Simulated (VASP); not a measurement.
# HfH5 (P-62m) in VASP: a series of runs

The runs below take HfH5 through single point, relaxation of cell and atoms, with PBE.

Everything below comes from runs of VASP 6.6.1. Logs are shortened: lines on timing, memory, paths and dates and some standing lists are left out, and cuts for length are marked.

## Step 1: The cell of the first run

The structure is hexagonal, space group P-62m (No. 189). The conventional cell has a = 3.674 Å, b = 3.674 Å, c = 3.254 Å, α = 90.00°, β = 90.00°, γ = 120.00°. Hf (site symmetry -62m) has 12 H at 1.99 to 2.12 Å within 2.6 Å. H (site symmetry -6) has 9 H at 2.06 to 2.12 Å and 3 Hf at 2.12 Å within 2.7 Å. H (site symmetry m2m) has 10 H at 1.97 to 2.20 Å and 2 Hf at 1.99 Å within 2.6 Å.

The cell was generated, and may not be a known phase.

## Step 2: Single point, PBE

INCAR reads:

```
PREC = Accurate ; ENCUT = 520
EDIFF = 1E-6 ; ISMEAR = 0
SIGMA = 0.1 ; LREAL = F
LASPH = T ; NELM = 80
ALGO = Normal ; ISIF = 2
LWAVE = F ; LCHARG = F
GGA = PE ; NBANDS = 16
```

KPOINTS reads:

```
regular mesh
0
Gamma
  12 12 12
```

POSCAR reads:

```
HfH5
1.0
    3.6739782181      0.0000000000      0.0000000000
   -1.8369891091      3.1817584699      0.0000000000
    0.0000000000      0.0000000000      3.2536781786
Hf H
1 5
Direct
    0.0000000000      0.0000000000      0.5000000000
    0.6666666667      0.3333333333      0.5000000000
    0.3102613113      0.0000000000      0.0000000000
    0.6897386887      0.6897386887      0.0000000000
    0.0000000000      0.3102613113      0.0000000000
    0.3333333333      0.6666666667      0.5000000000
```

Potentials or basis: VASP PAW PBE potentials, release 64 (Hf_pv, H).

On the command line:

```bash
cat potpaw_PBE.64/Hf_pv/POTCAR potpaw_PBE.64/H/POTCAR > POTCAR
mpirun -np 1 vasp_std > vasp.out
```

OUTCAR:

```text
PREC = Accurate
   ENCUT = 520
   EDIFF = 1E-6
   ISMEAR = 0
   LREAL = F
   LASPH = T
   NELM = 80
   ISIF = 2
   GGA = PE

 ion  position               nearest neighbor table
   1  0.000  0.000  0.500-   3 1.99   3 1.99   4 1.99   4 1.99   5 1.99   5 1.99   6 2.12   2 2.12
                             2 2.12   6 2.12   2 2.12   6 2.12
   2  0.667  0.333  0.500-   1 2.12   1 2.12   1 2.12
   3  0.310  0.000  0.000-   1 1.99   1 1.99
   4  0.690  0.690  0.000-   1 1.99   1 1.99
   5  0.000  0.310  0.000-   1 1.99   1 1.99
   6  0.333  0.667  0.500-   1 2.12   1 2.12   1 2.12

  LATTYP: Found a hexagonal cell.
 ALAT       =     3.6739782181
 C/A-ratio  =     0.8856008352

  Lattice vectors:

 A1 = (   3.6739782181,   0.0000000000,   0.0000000000)
 A2 = (  -1.8369891091,   3.1817584699,   0.0000000000)
 A3 = (   0.0000000000,   0.0000000000,   3.2536781786)

Analysis of symmetry for initial positions (statically):
=====================================================================
 Subroutine PRICEL returns:
 Original cell was already a primitive cell.

 Routine SETGRP: Setting up the symmetry group for a
 hexagonal supercell.

 Subroutine GETGRP returns: Found 12 space group operations
 (whereof 12 operations were pure point group operations)
 out of a pool of 24 trial point group operations.

The static configuration has the point symmetry D_3h.

Analysis of symmetry for dynamics (positions and initial velocities):
=====================================================================
 Subroutine PRICEL returns:
 Original cell was already a primitive cell.

 Routine SETGRP: Setting up the symmetry group for a
 hexagonal supercell.

 Subroutine GETGRP returns: Found 12 space group operations
 (whereof 12 operations were pure point group operations)
 out of a pool of 24 trial point group operations.

The dynamic configuration has the point symmetry D_3h.

 Subroutine INISYM returns: Found 12 space group operations
 (whereof 12 operations are pure point group operations),
 and found     1 'primitive' translations

----------------------------------------------------------------------------------------

                                     Primitive cell

  volume of cell :      38.0346

  direct lattice vectors                    reciprocal lattice vectors
     3.673978218  0.000000000  0.000000000     0.272184521  0.157145806  0.000000000
    -1.836989109  3.181758470  0.000000000     0.000000000  0.314291612  0.000000000
     0.000000000  0.000000000  3.253678179     0.000000000  0.000000000  0.307344471

  length of vectors
     3.673978218  3.673978218  3.253678179     0.314291612  0.314291612  0.307344471

  position of ions in fractional coordinates (direct lattice)
     0.000000000  0.000000000  0.500000000
     0.666666667  0.333333333  0.500000000
     0.310261311  0.000000000  0.000000000
     0.689738689  0.689738689  0.000000000
     0.000000000  0.310261311  0.000000000
     0.333333333  0.666666667  0.500000000

  ion indices of the primitive-cell ions
   primitive index   ion index
                 1           1
                 2           2
                 3           3
                 4           4
                 5           5
                 6           6

----------------------------------------------------------------------------------------

 KPOINTS: regular mesh

Automatic generation of k-mesh.
 Grid dimensions read from file:
 generate k-points for:   12   12   12

 Generating k-lattice:

  Cartesian coordinates                     Fractional coordinates (reciprocal lattice)
     0.022682043  0.013095484  0.000000000     0.083333333  0.000000000  0.000000000
     0.000000000  0.026190968  0.000000000     0.000000000  0.083333333  0.000000000
     0.000000000  0.000000000  0.025612039     0.000000000  0.000000000  0.083333333

  Length of vectors
     0.026190968  0.026190968  0.025612039

  Shift w.r.t. Gamma in fractional coordinates (k-lattice)
     0.000000000  0.000000000  0.000000000

 Subroutine IBZKPT returns following result:
 ===========================================

 Found    133 irreducible k-points:

 Following reciprocal coordinates:
            Coordinates               Weight
  0.000000  0.000000  0.000000      1.000000
  0.083333  0.000000  0.000000      6.000000
  0.166667  0.000000  0.000000      6.000000
  0.250000  0.000000  0.000000      6.000000
  0.333333  0.000000  0.000000      6.000000
  0.416667 -0.000000  0.000000      6.000000
[... 16 lines left out ...]
  0.250000  0.000000  0.083333     12.000000
  0.333333  0.000000  0.083333     12.000000
 [... further k-points ...]
   k-points           NKPTS =    133   k-points in BZ     NKDIM =    133   number of bands    NBANDS=     16
   number of dos      NEDOS =    301   number of ions     NIONS =      6
   total plane-waves  NPLWV =  18816
   dimension x,y,z NGX =    28 NGY =   28 NGZ =   24
   dimension x,y,z NGXF=    56 NGYF=   56 NGZF=   48
   ions per type =               1   5
   NGX,Y,Z   is equivalent  to a cutoff of  12.67, 12.67, 12.26 a.u.
   NGXF,Y,Z  is equivalent  to a cutoff of  25.34, 25.34, 24.53 a.u.
 SYSTEM =  unknown system
   PREC   = accura    normal or accurate (medium, high low for compatibility)
   ISTART =      0    job   : 0-new  1-cont  2-samecut
   ICHARG =      2    charge: 1-file 2-atom 10-const
   ISPIN  =      1    spin polarized calculation?
   LNONCOLLINEAR =      F non collinear calculations
   LSORBIT =      F    spin-orbit coupling
   LASPH  =      T    aspherical Exc in radial PAW
   ENCUT  =  520.0 eV  38.22 Ry    6.18 a.u.   6.83  6.83  6.05*2*pi/ulx,y,z
   NELM   =     80;   NELMIN=  2; NELMDL= -5     # of ELM steps
   EDIFF  = 0.1E-05   stopping-criterion for ELM
   LREAL  =      F    real-space projection
   EDIFFG = 0.1E-04   stopping-criterion for IOM
   NSW    =      0    number of steps for IOM
   IBRION =     -1    ionic relax: 0-MD 1-quasi-New 2-CG
   NFREE  =      0    steps in history (QN), initial steepest desc. (CG)
   ISIF   =      2    stress and relaxation
   ISYM   =      2    0-nonsym 1-usesym 2-fastsym
   POTIM  = 0.5000    time-step for ionic-motion
   TEBEG  =    0.0;   TEEND  =   0.0 temperature during run
   PSTRESS=    0.0 pullay stress
   NELECT =      15.0000    total number of electrons
   NUPDOWN=      -1.0000    fix difference up-down
   EMIN   =  10.00;   EMAX   =-10.00  energy-range for DOS
   EFERMI =   0.00;   METHOD = LEGACY
   ISMEAR =     0;   SIGMA  =   0.10  broadening in eV -4-tet -1-fermi 0-gaus
   EFERMI_NEDOS =   21; number of points for ismear=-14 and -15
   IALGO  =     38    algorithm
   IMIX   =      4    mixing-type and parameters
     AMIX     =   0.40;   BMIX     =  1.00
     AMIX_MAG =   1.60;   BMIX_MAG =  1.00
  volume/ion in A,a.u.               =       6.34        42.78
  Fermi-wavevector in a.u.,A,eV,Ry     =   1.200547  2.268705 19.610251  1.441313
  Thomas-Fermi vector in A             =   2.336380
   LORBIT       =      0    0 simple, 1 ext, 2 COOP (PROOUT), +10 PAW based schemes
   GGA     = PE    functional components
   LHFCALC =     F    Hartree Fock is set to
   AEXX    =    0.0000 exact exchange contribution
   IVDW    =     0    specifies the selected vdW correction
   LEPSILON=     F    determine dielectric tensor
   LRPA    =     F    only Hartree local field effects (RPA)
 non-spin polarized calculation
 Gauss-broadening in eV      SIGMA  =   0.10
  energy-cutoff  :      520.00
  volume of cell :       38.03
 maximum number of plane-waves:      1047
 NGX is ok and might be reduce to    28

 number of electron      14.9999997 magnetization

 Free energy of the ion-electron system (eV)
  ---------------------------------------------------
  ext. energy  EPLUGINS =         0.00000000
  ---------------------------------------------------
  free energy    TOTEN  =       -26.60932357 eV

  energy without entropy =      -26.60513724  energy(sigma->0) =      -26.60723041

 E-fermi :   2.3703     XC(G=0): -10.8638

 val. band max:        2.3500159794   @ k =   0.2500   0.2500   0.0833
 cond. band min:       2.4283672365   @ k =   0.1667   0.0000   0.2500
 fundamental gap:      0.0783512570
 Fermi energy:         2.3703483043

 k-point     1 :       0.0000    0.0000    0.0000
  band No.  band energies     occupation
      1     -27.4709      2.00000
      2     -27.4709      2.00000
      3     -27.1552      2.00000
      4      -7.8219      2.00000
      5      -1.6434      2.00000
      6       1.8209      2.00000
[... 8 lines left out ...]
     15      16.0334      0.00000
     16      16.0334      0.00000

 k-point     2 :       0.0833    0.0000    0.0000
  band No.  band energies     occupation
      1     -27.4837      2.00000
      2     -27.4736      2.00000
      3     -27.1541      2.00000
      4      -7.6966      2.00000
      5      -1.5985      2.00000
      6       0.9170      2.00000
[... 8 lines left out ...]
     15      15.7499      0.00000
     16      15.8691      0.00000

 k-point     3 :       0.1667    0.0000    0.0000
  band No.  band energies     occupation
      1     -27.5183      2.00000
      2     -27.4809      2.00000
      3     -27.1514      2.00000
      4      -7.3312      2.00000
      5      -1.4972      2.00000
      6      -0.2230      2.00000
[... 8 lines left out ...]
     15      14.8845      0.00000
     16      15.7905      0.00000

 k-point     4 :       0.2500    0.0000    0.0000
  band No.  band energies     occupation
      1     -27.5650      2.00000
      2     -27.4908      2.00000
      3     -27.1476      2.00000
      4      -6.7548      2.00000
      5      -1.5010      2.00000
      6      -1.1623      2.00000
[... 8 lines left out ...]
     15      13.8260      0.00000
     16      16.0735      0.00000

 k-point     5 :       0.3333    0.0000    0.0000
  band No.  band energies     occupation
      1     -27.6111      2.00000
      2     -27.5006      2.00000
      3     -27.1438      2.00000
      4      -6.0171      2.00000
      5      -2.2265      2.00000
      6      -1.3861      2.00000
[... 8 lines left out ...]
     15      14.0424      0.00000
     16      16.0869      0.00000

 k-point     6 :       0.4167   -0.0000    0.0000
  band No.  band energies     occupation
      1     -27.6446      2.00000
      2     -27.5079      2.00000
      3     -27.1410      2.00000
      4      -5.2041      2.00000
      5      -3.0601      2.00000
      6      -1.5159      2.00000
[... 8 lines left out ...]
     15      14.6725      0.00000
     16      16.0832      0.00000
[... 267 lines left out ...]
 k-point    21 :       0.0833    0.0000    0.0833
  band No.  band energies     occupation
      1     -27.4806      2.00000
      2     -27.4706      2.00000
      3     -27.1839      2.00000
      4      -7.5710      2.00000
      5      -1.5922      2.00000
      6       0.9536      2.00000
[... 8 lines left out ...]
     15      15.4596      0.00000
     16      15.5797      0.00000

 k-point    22 :       0.1667    0.0000    0.0833
  band No.  band energies     occupation
      1     -27.5151      2.00000
      2     -27.4778      2.00000
      3     -27.1809      2.00000
      4      -7.2070      2.00000
      5      -1.4693      2.00000
      6      -0.1783      2.00000
[... 8 lines left out ...]
     15      14.6464      0.00000
     16      15.4993      0.00000

 k-point    23 :       0.2500    0.0000    0.0833
  band No.  band energies     occupation
      1     -27.5616      2.00000
      2     -27.4877      2.00000
      3     -27.1768      2.00000
      4      -6.6332      2.00000
      5      -1.4307      2.00000
      6      -1.1262      2.00000
[... 8 lines left out ...]
     15      14.1037      0.00000
     16      15.9738      0.00000

 k-point    24 :       0.3333    0.0000    0.0833
  band No.  band energies     occupation
      1     -27.6075      2.00000
      2     -27.4975      2.00000
      3     -27.1727      2.00000
      4      -5.8983      2.00000
      5      -2.1660      2.00000
      6      -1.3134      2.00000
[... 8 lines left out ...]
     15      14.4810      0.00000
     16      16.0848      0.00000

 [... further k-points ...]

------------------------ aborting loop because EDIFF is reached ----------------------------------------

  FORCE on cell =-STRESS in cart. coord.  units (eV):
  Direction    XX          YY          ZZ          XY          YZ          ZX
  --------------------------------------------------------------------------------------
  -------------------------------------------------------------------------------------
  Total       -0.1254238     -0.1254238     -0.0997490      0.0000000      0.0000000      0.0000000
  in kB       -5.2833847     -5.2833847     -4.2018528      0.0000000      0.0000000      0.0000000
  external PRESSURE =      -4.9228740 kB  Pullay stress =       0.0000000 kB

 VOLUME and BASIS-vectors are now :
 -----------------------------------------------------------------------------
  energy-cutoff  :      520.00
  volume of cell :       38.03
      direct lattice vectors                 reciprocal lattice vectors
     3.673978218  0.000000000  0.000000000     0.272184521  0.157145806  0.000000000
    -1.836989109  3.181758470  0.000000000     0.000000000  0.314291612  0.000000000
     0.000000000  0.000000000  3.253678179     0.000000000  0.000000000  0.307344471

 POSITION                                       TOTAL-FORCE (eV/Angst)
 -----------------------------------------------------------------------------------
      0.00000      0.00000      1.62684        -0.000000     -0.000000      0.000000
      1.83699      1.06059      1.62684        -0.000000     -0.000000      0.000000
      1.13989      0.00000      0.00000         0.003518     -0.000000      0.000000
      1.26704      2.19458      0.00000        -0.001759     -0.003047     -0.000000
     -0.56995      0.98718      0.00000        -0.001759      0.003047      0.000000
     -0.00000      2.12117      1.62684        -0.000000     -0.000000      0.000000
 -----------------------------------------------------------------------------------
    total drift:                                0.000000      0.000000     -0.000000

  FREE ENERGIE OF THE ION-ELECTRON SYSTEM (eV)
  ---------------------------------------------------
  free  energy   TOTEN  =       -26.6093235734 eV

  energy  without entropy=      -26.6051372430  energy(sigma->0) =      -26.60723041
```

It took 27 s on 1 thread of Intel Xeon 6975P-C (Granite Rapids), shared host; peak memory 0.2 GiB.

What came out:

* Free energy: -26.6093 eV
* Pressure: -0.5 GPa
* Largest force: 0.004 eV/Å
* Band gap on the k mesh: zero (an odd number of electrons rules out a gap without spin polarisation)

Forces in eV/Å, atoms in the order of the input:
```
Hf   0.000  0.000  0.000
H    0.000  0.000  0.000
H    0.004  0.000  0.000
H   -0.002 -0.003  0.000
H   -0.002  0.003  0.000
H    0.000  0.000  0.000
```

Caveat: spin-orbit coupling is left out, which moves the levels of the heavy elements; an odd number of electrons without spin polarisation forces a metal; a magnetic or distorted state may lie lower.

## Step 3: Relaxation of cell and atoms, PBE

INCAR reads:

```
SYSTEM = HfH5
  PREC = Accurate
  ENCUT = 600
  EDIFF = 1E-6
  ISMEAR = 0
  SIGMA = 0.1
  LREAL = .False.
  LASPH = .True.
  NELM = 100
  ALGO = Normal
  ISIF = 3
  LWAVE = .False.
  LCHARG = .False.
  GGA = PE
  IBRION = 2
  NSW = 100
  EDIFFG = -0.01
```

KPOINTS reads:

```
Automatic mesh
0
Gamma
  12 12 12
  0 0 0
```

POSCAR reads:

```
HfH5
1.0
    3.6607613428      0.0000000000      0.0000000000
   -1.8303806714      3.1703123201      0.0000000000
    0.0000000000      0.0000000000      3.2767079689
Hf H
1 5
Direct
    0.0000000000      0.0000000000      0.5000000000
    0.6666666667      0.3333333333      0.5000000000
    0.3083090747      0.0000000000      0.0000000000
    0.6916909253      0.6916909253      0.0000000000
    0.0000000000      0.3083090747      0.0000000000
    0.3333333333      0.6666666667      0.5000000000
```

Potentials or basis: VASP PAW PBE potentials, release 64 (Hf_pv, H).

On the command line:

```bash
cat potpaw_PBE.64/Hf_pv/POTCAR potpaw_PBE.64/H/POTCAR > POTCAR
mpirun -np 1 vasp_std > vasp.out
```

Wall time 1.9 min (1 thread of Intel Xeon 6975P-C (Granite Rapids), shared host); peak memory 0.23 GiB.

It converged, with:

- Free energy: -26.6117 eV
- Relaxed volume: 6.33 Å³/atom
- Relaxed cell: a = 3.671 Å, b = 3.671 Å, c = 3.253 Å, α = 90.00°, β = 90.00°, γ = 120.00°
- Space group after relaxing (to 0.1 Å): P-62m (No. 189)
- Energy gained by relaxing: 0.4 meV/atom
- Ionic steps: 7
- Pressure after relaxing: -0.1 GPa
- Largest force after relaxing: 0.008 eV/Å
- Band gap on the k mesh: zero (an odd number of electrons rules out a gap without spin polarisation)

Forces in eV/Å, atoms in the order of the input:
```
Hf   0.000  0.000  0.000
H    0.000  0.000  0.000
H    0.008  0.000  0.000
H   -0.004 -0.007  0.000
H   -0.004  0.007  0.000
H    0.000  0.000  0.000
```

Stress tensor (GPa, compression positive):
```
-0.10  0.00  0.00
 0.00 -0.10  0.00
 0.00  0.00 -0.02
```

The path:
```csv
step,energy change (eV),largest force (eV/Å),pressure (GPa),volume (Å³)
1,0.0000,0.0121,-0.41,38.03
2,-0.0014,0.0278,0.02,37.94
3,-0.0016,0.0381,0.30,37.88
4,-0.0019,0.0256,0.05,37.94
5,-0.0020,0.0156,-0.13,37.99
6,-0.0020,0.0126,-0.18,38.00
7,-0.0021,0.0083,-0.08,37.96
```

Final structure:
```
CELL_PARAMETERS angstrom
3.67097 0.00000 0.00000
-1.83549 3.17916 0.00000
0.00000 0.00000 3.25291
ATOMIC_POSITIONS crystal
Hf 0.00000 0.00000 0.50000
H 0.66667 0.33333 0.50000
H 0.31014 0.00000 0.00000
H 0.68986 0.68986 0.00000
H 0.00000 0.31014 0.00000
H 0.33333 0.66667 0.50000
```

Levels at points of the mesh, in eV from the Fermi level:
```tsv
k point	band 5	band 6	band 7	band 8	band 9	band 10	band 11
(0.00, 0.00, 0.00)	-4.03	-0.55	-0.55	0.44	4.11	4.11	4.71
(0.50, 0.00, 0.00)	-5.97	-3.96	0.85	1.80	2.78	4.32	4.50
(0.00, 0.00, 0.50)	-5.88	-1.20	-1.20	1.06	1.70	1.70	6.88
(0.50, 0.00, 0.50)	-4.34	-3.39	-3.03	-2.08	4.69	5.11	6.11
```

Caveat: spin-orbit coupling is left out, which moves the levels of the heavy elements; an odd number of electrons without spin polarisation forces a metal; a magnetic or distorted state may lie lower.

The gap in the log of VASP goes by the Fermi energy; the results here count the filled bands.